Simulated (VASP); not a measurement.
Here is a VASP 6.6.1 calculation.

File INCAR:

```
SYSTEM = Al15GaO23
ALGO = Normal ; EDIFF = 1E-6
ENCUT = 520 ; GGA = PE
GGA_COMPAT = .FALSE. ; ISIF = 2
ISMEAR = -1 ; LASPH = .TRUE.
LCHARG = .TRUE. ; LELF = .TRUE.
LREAL = Auto ; LVHAR = .TRUE.
LWAVE = .FALSE. ; NBANDS = 123
NELM = 120 ; PREC = Accurate
SIGMA = 0.01
```

File KPOINTS:

```
k-points
0
G
  1 1 1
  0 0 0
```

Contents of POSCAR:

```
Al15GaO23
1.0
    2.4039417600      1.3879164200      4.3742070900
   -4.8078835200      2.7758328500      8.7484141900
    0.0000000000     -5.5516656900      8.7484141900
Al Ga O
15 1 23
Direct
    0.6905192576      0.3441641363      0.2931351098
    0.1416627695      0.0760738162      0.0781178670
    0.3667051382      0.1681390142      0.1759538373
    0.6241012163      0.3323325055      0.8271084874
    0.8495305352      0.4314831924      0.9194524461
    0.1637800569      0.0669947009      0.5765716634
    0.3030039006      0.1690653958      0.7101233375
    0.6540683304      0.8186309333      0.3255687416
    0.8531485155      0.9302258104      0.4255157511
    0.1442076058      0.5748308323      0.0757223931
    0.3462086557      0.6831339469      0.1747652656
    0.6485580398      0.8197059557      0.8229344717
    0.8475950483      0.9235163693      0.9286986012
    0.1595812605      0.5708459959      0.5653199769
    0.3471727446      0.6779407290      0.6744863808
    0.9093270251      0.3928908014      0.4451228226
    0.4461438831      0.0264328183      0.3789530249
    0.9555388492      0.1301861287      0.2678102527
    0.0837085881      0.3696494649      0.2068720841
    0.7509531249      0.2147072766      0.0320605912
    0.5578624869      0.4802718117      0.1140835585
    0.4414390902      0.0223432750      0.8834504872
    0.9299720989      0.1306844814      0.7763093211
    0.0348806165      0.3750569170      0.7310922375
    0.4891605143      0.2503041895      0.4998201722
    0.2451878734      0.2840308760      0.9618861815
    0.5344224937      0.4784110390      0.6285075555
    0.4483428932      0.5373566545      0.3649583441
    0.9567226187      0.6282944342      0.2686848317
    0.0499820237      0.8758219405      0.2266972211
    0.7500405818      0.7178120813      0.0310092510
    0.2474520271      0.7894368168      0.4655452120
    0.5601655579      0.9740201396      0.1220378015
    0.4342099309      0.5290777896      0.8781196264
    0.9423742338      0.6297483626      0.7715385083
    0.0425112546      0.8765259314      0.7248382318
    0.7534487361      0.7112855098      0.5311423131
    0.2452288369      0.7885787636      0.9649312955
    0.5478504857      0.9607867249      0.6296445486
```

Potentials or basis: VASP PAW PBE potentials, release 64 (Al, Ga_d, O).

Run with:

```bash
$ cat potpaw_PBE.64/Al/POTCAR potpaw_PBE.64/Ga_d/POTCAR potpaw_PBE.64/O/POTCAR > POTCAR
$ mpirun -np 1 vasp_gam > vasp.out
```

(1) What does it give for the largest force?

(2) Estimate the pressure.

(3) Estimate the band gap on the k mesh.

Results:

(1) 0.042 eV/Å.

(2) 6.7 GPa.

(3) 4.33 eV.

Caveat: the k points lie up to 1.22 Å⁻¹ apart.

Cost: the PBE single point behind this (39 atoms in its input) took 3.6 min (wall time) on one MPI rank of Intel Xeon 8481C. The host was shared, so the time is rough.
